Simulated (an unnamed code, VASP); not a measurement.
## LaLuAs2 in VASP and in the unnamed code

```
La Lu As
1.0
     2.10301    1.21418    6.84157
    -2.10301    1.21418    6.84157
     0.00000   -2.42835    6.84157
La Lu As
1 1 2
Direct
  0.00000 0.00000 0.00000
  0.50000 0.50000 0.50000
  0.24336 0.24336 0.24336
  0.75664 0.75664 0.75664
```

Alike in both runs: task single point; functional r2SCAN; k mesh 8 × 8 × 8; occupations fermi-dirac, width 0.02 eV; no spin polarisation.

|  | VASP | unnamed code |
| --- | --- | --- |
| version | VASP 6.6.1 | unnamed code |
| potentials or method | VASP PAW PBE potentials, release 64 (La, Lu, As) | plane waves, PAW |
| plane-wave cutoff (eV) | 520 | 500 |
| valence electrons in the cell | 46 | 66 |

```csv
,VASP,unnamed code,unnamed code less VASP
pressure (GPa),0.1,0.0,-0.08
"traceless stress, the component that is largest in VASP (GPa)",0.01,0.05,+0.042
rms of the force components (eV/Å),0.019,0.004,-0.0157
```

VASP's potentials were made for PBE, not for r2SCAN. Atom by atom the forces differ by 0.016 eV/Å (rms over components). VASP's potentials hold 46 valence electrons a cell and the unnamed code's 66, so a difference there can come from the potentials and not from the codes.

Neither program's run includes spin-orbit coupling.

Run times:

- unnamed code: 88 s of wall time on 2 threads (processor not recorded), started by `dft run input.yaml --threads 2 --pin off --max-ram 2211MiB --backend cpu --events-out ev --progress --plain --runs-dir out`.

Each time is that of a single run on a shared host, so it is rough. A time includes anything else that the run computed. The unnamed code was a development build.
